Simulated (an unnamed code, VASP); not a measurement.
# Al: VASP beside the unnamed code

File POSCAR:

```
Al
1.0
    3.7157348468      0.0000000000      0.0000000000
   -1.8578674235      3.2179207711      0.0000000000
    0.0000000000      0.0000000000      4.2156255675
Al
3
Direct
    0.2254000000      0.0000000000      0.3333333333
    0.0000000000      0.2254000000      0.6666666667
    0.7746000000      0.7746000000      0.0000000000
```

Contents of INCAR.step1:

```
PREC = Accurate ; ENCUT = 600
ISMEAR = 0 ; SIGMA = 0.1
LREAL = False ; LASPH = True
NELM = 60 ; GGA = PE
ALGO = Normal ; EDIFF = 1E-4
LWAVE = True ; LCHARG = False
```

INCAR.step2

```
PREC = Accurate ; ENCUT = 600
EDIFF = 1E-6 ; ISMEAR = 0
SIGMA = 0.1 ; LREAL = False
LASPH = True ; NELM = 60
ALGO = Normal ; ISIF = 3
LWAVE = False ; LCHARG = False
METAGGA = R2SCAN ; LMIXTAU = True
IBRION = 2 ; NSW = 90
EDIFFG = -0.04 ; ISTART = 1
```

The input KPOINTS:

```
regular mesh
0
Gamma
  6 6 4
```

Input for the unnamed code:

```yaml
crystal:
  lattice:
    - [3.7157348468, 0.0, 0.0]
    - [-1.8578674235, 3.2179207711, 0.0]
    - [0.0, 0.0, 4.2156255675]
  atoms:
    - { symbol: Al, position: [0.2254, 0.0, 0.3333333333] }
    - { symbol: Al, position: [0.0, 0.2254, 0.6666666667] }
    - { symbol: Al, position: [0.7746, 0.7746, 0.0] }
basis:
  ecutwfc: 500
kpoints:
  mp_grid: { grid: [6, 6, 4] }
hamiltonian:
  xc: r2scan
scf:
  occupations: { method: gaussian, width: 0.1 }
  lower_state_search: "off"
output:
  forces: true
  stress: true
  eigenvalues: true
relax:
  adjacent_minimum: "off"
  f_tol: 0.04
  max_steps: 70
  cell: { stress_tol: 0.4 }
```

Alike in both runs: task relaxation of cell and atoms; functional r2SCAN; k mesh 6 × 6 × 4; occupations gaussian, width 0.1 eV; no spin polarisation.

```csv
,VASP,unnamed code
version,VASP 6.6.1,unnamed code
potentials or method,"VASP PAW PBE potentials, release 64 (Al), cutoff 600 eV","scalar-relativistic, plane waves, PAW"
valence electrons in the cell,9,9
```

```csv
,VASP,unnamed code,unnamed code less VASP
"gap on the k mesh at the Fermi level, each at its own relaxed structure (eV)",none,none,-
relaxed volume (Å³/atom),19.65,16.47,-3.186
relaxed cell length with the largest relative difference (Å),3.880,2.996,-0.8839
```

VASP's potentials were made for PBE, not for r2SCAN. A gap of «none» marks a metal or a gap that the smearing closes. One of these differences is far larger than is usual between the two programs; its cause wasn't traced.

The k mesh is coarse, so the values compare programs but aren't converged. Noted on VASP's run: the volume moved by over 15 %.
